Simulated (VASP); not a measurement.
# CdTe (F-43m) in VASP: notebook

CdTe is run at these levels: PBE; tasks: single point.

All numbers are computed with VASP 6.6.1; they aren't measurements. Logs are shortened: lines on timing, memory, paths and dates and some standing lists are left out, and cuts for length are marked.

### 1 The cell of the first run

It takes space group F-43m (No. 216, cubic). Conventional cell: a = 6.619 Å, b = 6.619 Å, c = 6.619 Å, α = 90.00°, β = 90.00°, γ = 90.00°. Within 3.8 Å of Cd (site symmetry -43m) lie 4 Te at 2.87 Å. Within 3.8 Å of Te (site symmetry -43m) lie 4 Cd at 2.87 Å.

### 2 Single point, PBE

Input file INCAR:

```
PREC = Accurate ; ENCUT = 500
EDIFF = 1E-6 ; ISMEAR = 0
SIGMA = 0.1 ; LREAL = F
LASPH = T ; NELM = 120
ALGO = Normal ; ISIF = 2
LWAVE = F ; LCHARG = F
GGA = PE ; NBANDS = 26
GGA_COMPAT = F
```

Input file KPOINTS:

```
Automatic mesh
0
Gamma
  4 4 4
```

Input file POSCAR:

```
CdTe
1.0
    4.6805252835      0.0000000000      0.0000000000
    0.0000000000      6.6192623350      0.0000000000
    0.0000000000      0.0000000000      4.6805252835
Cd Te
2 2
Direct
    0.0000000000      0.0000000000      0.0000000000
    0.5000000000      0.5000000000      0.5000000000
    0.0000000000      0.2500000000      0.5000000000
    0.5000000000      0.7500000000      0.0000000000
```

Potentials or basis: VASP PAW PBE potentials, release 64 (Cd, Te).

Run with:

```console
$ cat potpaw_PBE.64/Cd/POTCAR potpaw_PBE.64/Te/POTCAR > POTCAR
$ mpirun -np 1 vasp_std > vasp.out
```

OUTCAR:

```text
PREC = Accurate
   ENCUT = 500
   EDIFF = 1E-6
   ISMEAR = 0
   LREAL = F
   LASPH = T
   NELM = 120
   ISIF = 2
   GGA = PE

 ion  position               nearest neighbor table
   1  0.000  0.000  0.000-   3 2.87   4 2.87   3 2.87   4 2.87
   2  0.500  0.500  0.500-   3 2.87   4 2.87   4 2.87   3 2.87
   3  0.000  0.250  0.500-   1 2.87   2 2.87   1 2.87   2 2.87
   4  0.500  0.750  0.000-   1 2.87   2 2.87   2 2.87   1 2.87

  LATTYP: Found a simple tetragonal cell.
 ALAT       =     4.6805252835
 C/A-ratio  =     1.4142135624

  Lattice vectors:

 A1 = (  -4.6805252835,   0.0000000000,   0.0000000000)
 A2 = (   0.0000000000,   0.0000000000,   4.6805252835)
 A3 = (   0.0000000000,   6.6192623350,   0.0000000000)

Analysis of symmetry for initial positions (statically):
=====================================================================
 Subroutine PRICEL returns following result:

  LATTYP: Found a face centered cubic cell.
 ALAT       =     6.6192623350

  Lattice vectors:

 A1 = (  -2.3402626417,   3.3096311675,   2.3402626417)
 A2 = (   0.0000000000,   0.0000000000,   4.6805252835)
 A3 = (   2.3402626417,   3.3096311675,   2.3402626417)

   2 primitive cells build up your supercell.

 Routine SETGRP: Setting up the symmetry group for a
 simple tetragonal supercell.

 Subroutine GETGRP returns: Found  8 space group operations
 (whereof  8 operations were pure point group operations)
 out of a pool of 16 trial point group operations.

The static configuration has the point symmetry D_2d.

Analysis of symmetry for dynamics (positions and initial velocities):
=====================================================================
 Subroutine PRICEL returns following result:

  LATTYP: Found a face centered cubic cell.
 ALAT       =     6.6192623350

  Lattice vectors:

 A1 = (  -2.3402626417,   3.3096311675,   2.3402626417)
 A2 = (   0.0000000000,   0.0000000000,   4.6805252835)
 A3 = (   2.3402626417,   3.3096311675,   2.3402626417)

   2 primitive cells build up your supercell.

 Routine SETGRP: Setting up the symmetry group for a
 simple tetragonal supercell.

 Subroutine GETGRP returns: Found  8 space group operations
 (whereof  8 operations were pure point group operations)
 out of a pool of 16 trial point group operations.

The dynamic configuration has the point symmetry D_2d.

 Subroutine INISYM returns: Found  8 space group operations
 (whereof  8 operations are pure point group operations),
 and found     2 'primitive' translations

----------------------------------------------------------------------------------------

                                     Primitive cell

  volume of cell :      72.5051

  direct lattice vectors                    reciprocal lattice vectors
    -2.340262642  3.309631168  2.340262642    -0.213651233  0.151074236  0.000000000
     0.000000000  0.000000000  4.680525283     0.000000000 -0.151074236  0.213651233
     2.340262642  3.309631168  2.340262642     0.213651233  0.151074236  0.000000000

  length of vectors
     4.680525284  4.680525283  4.680525284     0.261668252  0.261668252  0.261668252

  position of ions in fractional coordinates (direct lattice)
     0.000000000  0.000000000  0.000000000
     0.250000000  0.250000000  0.250000000

  ion indices of the primitive-cell ions
   primitive index   ion index
                 1           1
                 2           3

----------------------------------------------------------------------------------------

 KPOINTS: Automatic mesh

Automatic generation of k-mesh.
 Grid dimensions read from file:
 generate k-points for:    4    4    4

 Generating k-lattice:

  Cartesian coordinates                     Fractional coordinates (reciprocal lattice)
     0.053412808  0.000000000  0.000000000     0.250000000  0.000000000  0.000000000
     0.000000000  0.037768559  0.000000000     0.000000000  0.250000000  0.000000000
     0.000000000  0.000000000  0.053412808     0.000000000  0.000000000  0.250000000

  Length of vectors
     0.053412808  0.037768559  0.053412808

  Shift w.r.t. Gamma in fractional coordinates (k-lattice)
     0.000000000  0.000000000  0.000000000

 Subroutine IBZKPT returns following result:
 ===========================================

 Found     18 irreducible k-points:

 Following reciprocal coordinates:
            Coordinates               Weight
  0.000000  0.000000  0.000000      1.000000
  0.250000  0.000000  0.000000      4.000000
  0.500000  0.000000  0.000000      2.000000
  0.000000  0.250000  0.000000      2.000000
  0.250000  0.250000  0.000000      8.000000
  0.500000  0.250000  0.000000      4.000000
[... 10 lines left out ...]
  0.500000  0.250000  0.500000      2.000000
  0.500000  0.500000  0.500000      1.000000
   k-points           NKPTS =     18   k-points in BZ     NKDIM =     18   number of bands    NBANDS=     26
   number of dos      NEDOS =    301   number of ions     NIONS =      4
   total plane-waves  NPLWV =  62208
   dimension x,y,z NGX =    36 NGY =   48 NGZ =   36
   dimension x,y,z NGXF=    72 NGYF=   96 NGZF=   72
   ions per type =               2   2
   NGX,Y,Z   is equivalent  to a cutoff of  12.79, 12.06, 12.79 a.u.
   NGXF,Y,Z  is equivalent  to a cutoff of  25.57, 24.11, 25.57 a.u.
 SYSTEM =  unknown system
   PREC   = accura    normal or accurate (medium, high low for compatibility)
   ISTART =      0    job   : 0-new  1-cont  2-samecut
   ICHARG =      2    charge: 1-file 2-atom 10-const
   ISPIN  =      1    spin polarized calculation?
   LNONCOLLINEAR =      F non collinear calculations
   LSORBIT =      F    spin-orbit coupling
   LASPH  =      T    aspherical Exc in radial PAW
   ENCUT  =  500.0 eV  36.75 Ry    6.06 a.u.   8.53 12.07  8.53*2*pi/ulx,y,z
   NELM   =    120;   NELMIN=  2; NELMDL= -5     # of ELM steps
   EDIFF  = 0.1E-05   stopping-criterion for ELM
   LREAL  =      F    real-space projection
   EDIFFG = 0.1E-04   stopping-criterion for IOM
   NSW    =      0    number of steps for IOM
   IBRION =     -1    ionic relax: 0-MD 1-quasi-New 2-CG
   NFREE  =      0    steps in history (QN), initial steepest desc. (CG)
   ISIF   =      2    stress and relaxation
   ISYM   =      2    0-nonsym 1-usesym 2-fastsym
   POTIM  = 0.5000    time-step for ionic-motion
   TEBEG  =    0.0;   TEEND  =   0.0 temperature during run
   PSTRESS=    0.0 pullay stress
   NELECT =      36.0000    total number of electrons
   NUPDOWN=      -1.0000    fix difference up-down
   EMIN   =  10.00;   EMAX   =-10.00  energy-range for DOS
   EFERMI =   0.00;   METHOD = LEGACY
   ISMEAR =     0;   SIGMA  =   0.10  broadening in eV -4-tet -1-fermi 0-gaus
   EFERMI_NEDOS =   21; number of points for ismear=-14 and -15
   IALGO  =     38    algorithm
   IMIX   =      4    mixing-type and parameters
     AMIX     =   0.40;   BMIX     =  1.00
     AMIX_MAG =   1.60;   BMIX_MAG =  1.00
  volume/ion in A,a.u.               =      36.25       244.64
  Fermi-wavevector in a.u.,A,eV,Ry     =   1.028907  1.944352 14.403799  1.058649
  Thomas-Fermi vector in A             =   2.162927
   LORBIT       =      0    0 simple, 1 ext, 2 COOP (PROOUT), +10 PAW based schemes
   GGA     = PE    functional components
   LHFCALC =     F    Hartree Fock is set to
   AEXX    =    0.0000 exact exchange contribution
   IVDW    =     0    specifies the selected vdW correction
   LEPSILON=     F    determine dielectric tensor
   LRPA    =     F    only Hartree local field effects (RPA)
 non-spin polarized calculation
 Gauss-broadening in eV      SIGMA  =   0.10
  energy-cutoff  :      500.00
  volume of cell :      145.01
 maximum number of plane-waves:      3712
 NGX is ok and might be reduce to    36

 number of electron      35.9999998 magnetization

 Free energy of the ion-electron system (eV)
  ---------------------------------------------------
  ext. energy  EPLUGINS =         0.00000000
  ---------------------------------------------------
  free energy    TOTEN  =        -9.58570860 eV

  energy without entropy =       -9.58570784  energy(sigma->0) =       -9.58570822

 E-fermi :   2.0998     XC(G=0):  -8.3022

 val. band max:        1.8036947578   @ k =   0.0000   0.0000   0.0000
 cond. band min:       2.3788028638   @ k =   0.0000   0.0000   0.0000
 fundamental gap:      0.5751081060
 Fermi energy:         2.0997683532

 k-point     1 :       0.0000    0.0000    0.0000
  band No.  band energies     occupation
      1      -9.0269      2.00000
      2      -8.5844      2.00000
      3      -6.2978      2.00000
      4      -6.2978      2.00000
      5      -6.2971      2.00000
      6      -6.1640      2.00000
[... 18 lines left out ...]
     25       9.1748      0.00000
     26      10.3112      0.00000

 k-point     2 :       0.2500    0.0000    0.0000
  band No.  band energies     occupation
      1      -8.9031      2.00000
      2      -8.5941      2.00000
      3      -6.2785      2.00000
      4      -6.2672      2.00000
      5      -6.2024      2.00000
      6      -6.1868      2.00000
[... 18 lines left out ...]
     25       9.0168      0.00000
     26       9.1140      0.00000

 k-point     3 :       0.5000    0.0000    0.0000
  band No.  band energies     occupation
      1      -8.6899      2.00000
      2      -8.6899      2.00000
      3      -6.2321      2.00000
      4      -6.2321      2.00000
      5      -6.2293      2.00000
      6      -6.2293      2.00000
[... 18 lines left out ...]
     25       7.6008      0.00000
     26       7.6008      0.00000

 k-point     4 :       0.0000    0.2500    0.0000
  band No.  band energies     occupation
      1      -8.9601      2.00000
      2      -8.6457      2.00000
      3      -6.2798      2.00000
      4      -6.2798      2.00000
      5      -6.2526      2.00000
      6      -6.1853      2.00000
[... 18 lines left out ...]
     25       9.3878      0.00000
     26       9.4631      0.00000
[... 322 lines left out ...]
      1      -8.5846      2.00000
      2      -8.5846      2.00000
      3      -6.1640      2.00000
      4      -6.1640      2.00000
      5      -6.1631      2.00000
      6      -6.1631      2.00000
[... 18 lines left out ...]
     25      10.6066      0.00000
     26      10.6078      0.00000

 k-point    17 :       0.5000    0.2500    0.5000
  band No.  band energies     occupation
      1      -8.5852      2.00000
      2      -8.5852      2.00000
      3      -6.1821      2.00000
      4      -6.1821      2.00000
      5      -6.1818      2.00000
      6      -6.1818      2.00000
[... 18 lines left out ...]
     25       9.1748      0.00000
     26       9.1748      0.00000

 k-point    18 :       0.5000    0.5000    0.5000
  band No.  band energies     occupation
      1      -8.5859      2.00000
      2      -8.5859      2.00000
      3      -6.1977      2.00000
      4      -6.1977      2.00000
      5      -6.1887      2.00000
      6      -6.1887      2.00000
[... 18 lines left out ...]
     25       8.1184      0.00000
     26       8.1184      0.00000

------------------------ aborting loop because EDIFF is reached ----------------------------------------

  FORCE on cell =-STRESS in cart. coord.  units (eV):
  Direction    XX          YY          ZZ          XY          YZ          ZX
  --------------------------------------------------------------------------------------
  -------------------------------------------------------------------------------------
  Total        0.1912556      0.0115550      0.1912556      0.0000000      0.0000000      0.0000000
  in kB        2.1131283      0.1276680      2.1131283      0.0000000      0.0000000      0.0000000
  external PRESSURE =       1.4513082 kB  Pullay stress =       0.0000000 kB

 VOLUME and BASIS-vectors are now :
 -----------------------------------------------------------------------------
  energy-cutoff  :      500.00
  volume of cell :      145.01
      direct lattice vectors                 reciprocal lattice vectors
     4.680525283  0.000000000  0.000000000     0.213651233  0.000000000  0.000000000
     0.000000000  6.619262335  0.000000000     0.000000000  0.151074236  0.000000000
     0.000000000  0.000000000  4.680525283     0.000000000  0.000000000  0.213651233

 POSITION                                       TOTAL-FORCE (eV/Angst)
 -----------------------------------------------------------------------------------
      0.00000      0.00000      0.00000        -0.000000     -0.000000     -0.000000
      2.34026      3.30963      2.34026         0.000000     -0.000000      0.000000
      0.00000      1.65482      2.34026         0.000000      0.000000     -0.000000
      2.34026      4.96445      0.00000        -0.000000      0.000000     -0.000000
 -----------------------------------------------------------------------------------
    total drift:                                0.000000     -0.000000      0.000000

  FREE ENERGIE OF THE ION-ELECTRON SYSTEM (eV)
  ---------------------------------------------------
  free  energy   TOTEN  =        -9.5857085987 eV

  energy  without entropy=       -9.5857078448  energy(sigma->0) =       -9.58570822
```

Wall time 72 s (1 thread of Intel Xeon 8481C, shared host); peak memory 0.26 GiB.

Results:

```yaml
Free_energy: -9.5857 eV
Pressure: 0.1 GPa
Band_gap_on_the_k_mesh: 0.58 eV
```

Caveat: semilocal functionals underestimate gaps, and a narrow one can read as zero; spin-orbit coupling is left out, which moves the levels of the heavy elements.

### 3 Single point, PBE

Input file INCAR:

```
ALGO = Normal ; EDIFF = 1E-6
ENCUT = 500 ; GGA = PE
GGA_COMPAT = False ; ISIF = 2
ISMEAR = 0 ; LASPH = True
LCHARG = True ; LELF = True
LREAL = False ; LVHAR = True
LWAVE = False ; NBANDS = 26
NELM = 120 ; PREC = Accurate
SIGMA = 0.02
```

Input file KPOINTS:

```
k-points
0
Gamma
  8 6 8
```

POSCAR is that of step 2.

Potentials or basis: VASP PAW PBE potentials, release 64 (Cd, Te).

Run with:

```console
$ cat potpaw_PBE.64/Cd/POTCAR potpaw_PBE.64/Te/POTCAR > POTCAR
$ mpirun -np 1 vasp_std > vasp.out
```

It took 3.2 min on 1 thread of Intel Xeon 8481C, shared host; peak memory 0.36 GiB.

It converged, with:

```
Free energy            : -9.6253 eV
Pressure               : 0.1 GPa
Band gap on the k mesh : 0.58 eV
```

Levels at points of the mesh, in eV from the valence-band top:
| k point | band 15 | band 16 | band 17 | band 18 | band 19 | band 20 | band 21 | band 22 |
| --- | --- | --- | --- | --- | --- | --- | --- | --- |
| (0.00, 0.00, 0.00) | -1.66 | 0.00 | 0.00 | 0.00 | 0.58 | 2.67 | 2.74 | 4.64 |
| (0.50, 0.00, 0.00) | -1.91 | -1.91 | -0.71 | -0.71 | 3.00 | 3.00 | 5.19 | 5.19 |
| (0.00, 0.50, 0.00) | -0.96 | -0.96 | -0.96 | -0.96 | 2.82 | 2.82 | 3.39 | 3.39 |
| (0.50, 0.50, 0.00) | -0.69 | -0.69 | -0.69 | -0.69 | 1.75 | 1.75 | 5.21 | 5.21 |
| (0.50, 0.00, 0.50) | -1.66 | -1.66 | -1.66 | -1.66 | 2.67 | 2.67 | 2.74 | 2.74 |
| (0.50, 0.50, 0.50) | -2.08 | -2.08 | -1.94 | -1.94 | 4.03 | 4.03 | 4.70 | 4.70 |

Caveat: semilocal functionals underestimate gaps, and a narrow one can read as zero; spin-orbit coupling is left out, which moves the levels of the heavy elements.
